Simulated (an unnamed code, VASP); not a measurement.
## Two plane-wave programs on ReS

Contents of INCAR:

```
SYSTEM = ReS
ALGO = Normal ; EDIFF = 1E-6
ENCUT = 520 ; GGA = PE
ISIF = 2 ; ISMEAR = 0
ISPIN = 2 ; LASPH = .TRUE.
LCHARG = .FALSE. ; LMAXMIX = 4
LORBIT = 11 ; LREAL = .FALSE.
LWAVE = .FALSE. ; MAGMOM = 0.05 0
NBANDS = 18 ; NELM = 150
PREC = Accurate ; SIGMA = 0.05
```

KPOINTS

```
k-points
0
G
  12 12 12
  0 0 0
```

The input POSCAR:

```
ReS
1.0
    0.0000000000      2.6356695707      2.6356695707
    2.6356695707      0.0000000000      2.6356695707
    2.6356695707      2.6356695707      0.0000000000
Re S
1 1
Direct
    0.0000000000      0.0000000000      0.0000000000
    0.2500000000      0.2500000000      0.2500000000
```

Input for the unnamed code:

```yaml
crystal:
  lattice:
    - [0.0, 2.6356695707, 2.6356695707]
    - [2.6356695707, 0.0, 2.6356695707]
    - [2.6356695707, 2.6356695707, 0.0]
  atoms:
    - { symbol: Re, position: [0.0, 0.0, 0.0], spin: 0.05 }
    - { symbol: S, position: [0.25, 0.25, 0.25] }
basis:
  ecutwfc: 420
  ecutrho_ratio: 4
kpoints:
  mp_grid: { grid: [12, 12, 12] }
hamiltonian:
  xc: pbe
scf:
  occupations: { method: gaussian, width: 0.05 }
output:
  forces: true
  stress: true
  eigenvalues: true
  populations: true
magnetization:
  spin_polarized: true
```

Alike in both runs: task single point; functional PBE; k mesh 12 × 12 × 12; occupations gaussian, width 0.05 eV; collinear spin.

|  | VASP | unnamed code |
| --- | --- | --- |
| version | VASP 6.6.1 | unnamed code |
| potentials or method | VASP PAW PBE potentials, release 64 (Re, S) | scalar-relativistic, plane waves, PAW |
| plane-wave cutoff (eV) | 520 | 420 |
| valence electrons in the cell | 13 | 21 |

```tsv
	VASP	unnamed code	unnamed code less VASP
gap on the k mesh at the Fermi level (eV)	none	none	-
pressure (GPa)	-2.2	-3.4	-1.13
net moment per atom (μB)	0.02	0.02	+0.006
size of the moment on the site where the two differ most (μB)	0.03	0.03	-0.003
```

Site moments also hang on the region over which each program counts them. A gap of «none» marks a metal or a gap that the smearing closes. VASP's potentials hold 13 valence electrons a cell and the unnamed code's 21, so a difference there can come from the potentials and not from the codes.

Spin-orbit coupling is off throughout.

How long it took:

- unnamed code: 7.5 s of wall time on 2 threads of an Arm Neoverse V2, started by `dft run input.yaml --threads 2 --pin off --max-ram 2662MiB --backend cpu --events-out ev --progress --plain --runs-dir out`.

Each run was timed once on a shared host, so it is rough. A run may also have computed things that aren't shown. The unnamed code was a development build. These times show the scale of the cost.
